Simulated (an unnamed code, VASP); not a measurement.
## One calculation of Au, two programs

```
CELL_PARAMETERS angstrom
-3.10670 3.53652 1.40833
3.53652 -3.10670 1.40833
2.03618 2.03618 -0.62111
ATOMIC_POSITIONS crystal
Au 0.00753 0.99247 0.00000
Au 0.74247 0.25753 0.50000
```

Alike in both runs: task single point; functional revPBE; k mesh 13 × 13 × 12; occupations fermi-dirac, width 0.1 eV; no spin polarisation.

|  | VASP | unnamed code |
| --- | --- | --- |
| version | VASP 6.6.1 | unnamed code |
| potentials or method | VASP PAW PBE potentials, release 64 (Au) | plane waves (420 eV) with PAW, scalar-relativistic |
| plane-wave cutoff (eV) | 500 | 420 |
| valence electrons in the cell | 22 | 38 |

|  | VASP | unnamed code | unnamed code less VASP |
| --- | --- | --- | --- |
| pressure (GPa) | -4.2 | -4.1 | +0.13 |
| traceless stress, the component that is largest in VASP (GPa) | 0.63 | 0.62 | -0.009 |

VASP's potentials were made for PBE, not for revPBE. With one functional, cell and mesh, what is left measures potentials, basis and numerics. VASP's potentials hold 22 valence electrons a cell and the unnamed code's 38, so a difference there can come from the potentials and not from the codes.

Spin-orbit coupling is off throughout.

Run times:

|  | VASP | unnamed code |
| --- | --- | --- |
| wall time | not given | 9.3 s |
| run on | 1 core | 2 threads |
| processor | virtual AMD Turin | Arm Neoverse V2 |
| launch command | `mpirun -np 1 vasp_std > vasp.out` | not recorded |

Each time is that of a single run on a host shared with other jobs, which can slow it. A run may also have computed things that aren't shown. The unnamed code was a development build.
